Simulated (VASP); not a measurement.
Write the native input for VASP 6.6.1 that does the following.

```
Task                   : single point
Functional             : PBEsol
Potentials or basis    : VASP PAW PBE potentials, release 64 (Mn_pv, Si)
Cutoff                 : 540 eV
k mesh                 : 10 × 10 × 10
Occupations            : gaussian, width 0.05 eV
Spin                   : collinear spin, ferromagnetic start
Starting moments       : [3.5, 3.5, 3.5, 0.0] μB
Dipole correction      : no
Second try             : not_converged
Further INCAR settings : ALGO = All; EDIFF = 1e-06; NBANDS = 34
```

The structure of Mn3Si lies in POSCAR:

```
Mn3Si
1.0
    0.0000000000      2.8609998623      2.8609998623
    2.8609998623      0.0000000000      2.8609998623
    2.8609998623      2.8609998623      0.0000000000
Mn Si
3 1
Direct
    0.5000000000      0.5000000000      0.5000000000
    0.2500000000      0.2500000000      0.2500000000
    0.7500000000      0.7500000000      0.7500000000
    0.0000000000      0.0000000000      0.0000000000
```

One way to write it, as run:

INCAR

```
SYSTEM = Mn3Si
PREC = Accurate ; ENCUT = 540
EDIFF = 1E-6 ; ISMEAR = 0
SIGMA = 0.05 ; LREAL = .False.
LASPH = .True. ; NELM = 300
ALGO = All ; ISIF = 2
LWAVE = .False. ; LCHARG = .True.
ISPIN = 2 ; MAGMOM = 3.5 3.5 3.5 0
LORBIT = 11 ; LMAXMIX = 4
GGA = PS ; LVHAR = .True.
NBANDS = 34 ; GGA_COMPAT = .False.
ISEARCH = 1 ; KPAR = 4
```

KPOINTS

```
regular mesh
0
Gamma
  10 10 10
  0 0 0
```

Potentials or basis: VASP PAW PBE potentials, release 64 (Mn_pv, Si).

Launch:

```sh
$ cat potpaw_PBE.64/Mn_pv/POTCAR potpaw_PBE.64/Si/POTCAR > POTCAR
$ mpirun -np 4 vasp_std > vasp.out
```

It gave:

```yaml
Pressure: -15.5 GPa
Band_gap_on_the_k_mesh: zero (filled and empty bands overlap)
Net_moment: 1.01 μB per cell
Site_moments: Mn +2.65, -0.86 (each value once); Si +0.05 μB
Valence_electrons_inside_the_program's_atomic_spheres: Mn 11.81, 11.91 (each value once); Si 1.61
```

Caveat: the cell stands under tension; the PAW data sets were made with another functional, which shifts forces and pressure a little.

Run time: 3.1 min on 4 MPI ranks on Intel(R) Xeon(R) Platinum 8259CL CPU @ 2.50GHz (Skylake/Cascade Lake), on a shared host, peak memory 0.41 GiB a rank.
